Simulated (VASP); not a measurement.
Set up this calculation in VASP 6.6.1, as the native input.

```
Task                   : relaxation of cell and atoms
Functional             : r2SCAN
Potentials or basis    : VASP PAW PBE potentials, release 64 (Cu)
Cutoff                 : 660 eV
k mesh                 : 14 × 14 × 14
Occupations            : methfessel-paxton, width 0.1 eV
Spin                   : no spin polarisation
Dipole correction      : no
Further INCAR settings : ALGO = Normal; EDIFF = 1e-07; IBRION = 2; EDIFFG = -0.005; NSW = 80; ISIF = 3
```

The system is Cu.

```xyz
1
Lattice="0.0000 1.8075 1.8075 1.8075 0.0000 1.8075 1.8075 1.8075 0.0000" Properties=species:S:1:pos:R:3 pbc="T T T"
Cu    0.0000    0.0000    0.0000
```

The input as run:

POSCAR

```
Cu
1.0
    0.0000000000      1.8075000000      1.8075000000
    1.8075000000      0.0000000000      1.8075000000
    1.8075000000      1.8075000000      0.0000000000
Cu
1
Direct
    0.0000000000      0.0000000000      0.0000000000
```

INCAR.step1

```
  PREC = Accurate
  ENCUT = 660
  ISMEAR = 1
  SIGMA = 0.1
  LREAL = F
  LASPH = T
  NELM = 120
  GGA = PE
  ALGO = Normal
  EDIFF = 1E-5
  LWAVE = T
  LCHARG = F
  GGA_COMPAT = F
  IBRION = 2
  ISIF = 3
  EDIFFG = -0.005
  NELMIN = 4
  NSW = 100
```

INCAR.step2

```
  PREC = Accurate
  ENCUT = 660
  EDIFF = 1E-7
  ISMEAR = 1
  SIGMA = 0.1
  LREAL = F
  LASPH = T
  NELM = 120
  ALGO = Normal
  ISIF = 3
  LWAVE = F
  LCHARG = F
  METAGGA = R2SCAN
  LMIXTAU = T
  IBRION = 2
  NSW = 80
  EDIFFG = -0.005
  ISTART = 1
  GGA_COMPAT = F
  NELMIN = 4
```

KPOINTS

```
Automatic mesh
0
Gamma
  14 14 14
```

Potentials or basis: VASP PAW PBE potentials, release 64 (Cu).

Launch:

```sh
$ cat potpaw_PBE.64/Cu/POTCAR > POTCAR
$ cp INCAR.step1 INCAR
$ mpirun -np 1 vasp_std > vasp.out
$ cp INCAR.step2 INCAR
$ mpirun -np 1 vasp_std > vasp.out
```

It gave:

| Item | Value |
| --- | --- |
| Relaxed volume | 11.49 Å³/atom |
| Relaxed cell | a = 2.533 Å, b = 2.533 Å, c = 2.533 Å, α = 60.00°, β = 60.00°, γ = 60.00° |
| Space group after relaxing (to 0.1 Å) | Fm-3m (No. 225) |
| Energy gained by relaxing | 4.4 meV/atom |
| Ionic steps | 3 |
| Pressure after relaxing | 0.0 GPa |
| Band gap on the k mesh | zero (an odd number of electrons rules out a gap without spin polarisation) |

Caveat: the PAW data sets were made with another functional, which shifts forces and pressure a little.

Run time: 3.6 min on 1 thread of Intel Xeon 8259CL (shared host), peak memory 0.16 GiB.
